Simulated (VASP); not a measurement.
Zn:

```
CELL_PARAMETERS angstrom
-1.56904 1.56904 1.56904
1.56904 -1.56904 1.56904
1.56904 1.56904 -1.56904
ATOMIC_POSITIONS crystal
Zn 0.00000 0.00000 0.00000
```

This isn't the form of Zn at room conditions, which is hcp.

```yaml
Program: VASP 6.6.1
Task: relaxation of cell and atoms
Functional: PBEsol
Potentials_or_basis: VASP PAW PBE potentials, release 64 (Zn)
Cutoff: 500 eV
k_mesh: 9 × 9 × 9
Occupations: methfessel-paxton, width 0.05 eV
Spin: no spin polarisation
```

At the start: pressure -5.1 GPa; volume 15.45 Å³/atom.

Q: How do energy, volume and symmetry change on relaxing?

A: Over 3 steps the energy falls by 18.4 meV/atom and the volume is 14.40 Å³/atom (-6.8 %); space group Im-3m (No. 229, to 0.1 Å) before and after.

The path:
| step | energy change (eV) | largest force (eV/Å) | pressure (GPa) | volume (Å³) |
| --- | --- | --- | --- | --- |
| 1 | 0.0000 | 0.0000 | -5.13 | 15.45 |
| 2 | -0.0184 | 0.0000 | 0.16 | 14.37 |
| 3 | -0.0184 | 0.0000 | 0.02 | 14.40 |

Final structure:
```cif
data_structure
_symmetry_space_group_name_H-M 'P 1'
_symmetry_Int_Tables_number 1
_cell_length_a 2.6543
_cell_length_b 2.6543
_cell_length_c 2.6543
_cell_angle_alpha 109.471
_cell_angle_beta 109.471
_cell_angle_gamma 109.471
_cell_volume 14.40
loop_
_atom_site_label
_atom_site_type_symbol
_atom_site_fract_x
_atom_site_fract_y
_atom_site_fract_z
_atom_site_occupancy
Zn1 Zn 0.00000 0.00000 0.00000 1
```

Caveat: the PAW data sets were made with another functional, which shifts forces and pressure a little.

The PBEsol cell relaxation behind this took 13 s on one MPI rank of Intel Xeon 8481C. Command: `mpirun -np 1 vasp_std > vasp.out`. The host was shared, so the time is rough.
